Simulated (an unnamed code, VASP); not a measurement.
Two plane-wave programs on HfTi3O8

```
Ti Hf O
1.0
     3.72671    0.00000    0.00000
     0.00000    6.27134    0.00000
     0.00000    0.00000    5.68434
Ti Hf O
3 1 8
Direct
  0.50000 0.25128 0.54740
  0.50000 0.74872 0.54740
  0.00000 0.50000 0.94121
  0.00000 0.00000 0.96494
  0.50000 0.00000 0.36851
  0.00000 0.27394 0.13381
  0.00000 0.24754 0.66092
  0.50000 0.00000 0.82522
  0.50000 0.50000 0.38633
  0.00000 0.72606 0.13381
  0.00000 0.75246 0.66092
  0.50000 0.50000 0.82951
```

Alike in both runs: task single point; functional r2SCAN; k mesh 8 × 4 × 4; no spin polarisation.

```csv
,VASP,unnamed code
version,VASP 6.6.1,unnamed code
potentials or method,"VASP PAW PBE potentials, release 64 (Ti_sv, Hf_pv, O)","plane waves, PAW"
plane-wave cutoff (eV),520,500
occupations,"gaussian, width 0.01 eV",fixed
valence electrons in the cell,94,110
```

```csv
,VASP,unnamed code,unnamed code less VASP
gap on the k mesh at the Fermi level (eV),3.30,3.28,-0.024
pressure (GPa),0.2,0.0,-0.18
rms of the force components (eV/Å),0.093,0.001,-0.0920
```

VASP's potentials were made for PBE, not for r2SCAN. VASP's potentials hold 94 valence electrons a cell and the unnamed code's 110, so a difference there can come from the potentials and not from the codes.

Neither program's run includes spin-orbit coupling.

Run times:

- unnamed code: 5.7 s of wall time on 1 NVIDIA H100 GPU, with 2 threads of an AMD EPYC 7R13 (Zen 3).

Each time is that of a single run on a host shared with other jobs, which can slow it. A run may also have computed things that aren't shown. The unnamed code was a development build.
